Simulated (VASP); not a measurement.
Set up this calculation in VASP 6.6.1, as the native input.

```yaml
Task: single point
Functional: PBE
Potentials_or_basis: VASP PAW PBE potentials, release 64 (Si, Sn_d)
Cutoff: 520 eV
k_mesh: 6 × 6 × 6
Occupations: gaussian, width 0.01 eV
Spin: no spin polarisation
Dipole_correction: no
Further_INCAR_settings: ALGO = Normal; EDIFF = 1e-06; NBANDS = 21
```

The structure of Si3Sn lies in POSCAR:

```
Si3Sn
1.0
    2.0757801574      1.1984522327      6.8130362595
   -2.0757801574      1.1984522327      6.8130362595
    0.0000000000     -2.3969044653      6.8130362595
Si Sn
3 1
Direct
    1.0062959830      0.0062959830      0.0062959830
    0.4929565799      0.4929565799      0.4929565799
    0.3753514301      0.3753514301      0.3753514301
    0.8753960070      0.8753960070      0.8753960070
```

One way to write it, as run:

INCAR

```
PREC = Accurate ; ENCUT = 520
EDIFF = 1E-6 ; ISMEAR = 0
SIGMA = 0.01 ; LREAL = False
LASPH = True ; NELM = 80
ALGO = Normal ; ISIF = 2
LWAVE = False ; LCHARG = True
GGA = PE ; LELF = True
LVHAR = True ; NBANDS = 21
```

KPOINTS

```
Automatic mesh
0
Gamma
  6 6 6
```

Potentials or basis: VASP PAW PBE potentials, release 64 (Si, Sn_d).

Launch:

```console
$ cat potpaw_PBE.64/Si/POTCAR potpaw_PBE.64/Sn_d/POTCAR > POTCAR
$ mpirun -np 1 vasp_std > vasp.out
```

Results of the run:

```yaml
Pressure: -3.6 GPa
Largest_force: 0.133 eV/Å
Band_gap_on_the_k_mesh: 0.03 eV
```

Caveat: the cell stands under tension; spin-orbit coupling is left out, which moves the levels of the heavy elements.

Run time: 5.4 min on 1 thread of Intel Xeon 8259CL, with other jobs on the host, peak memory 0.41 GiB.
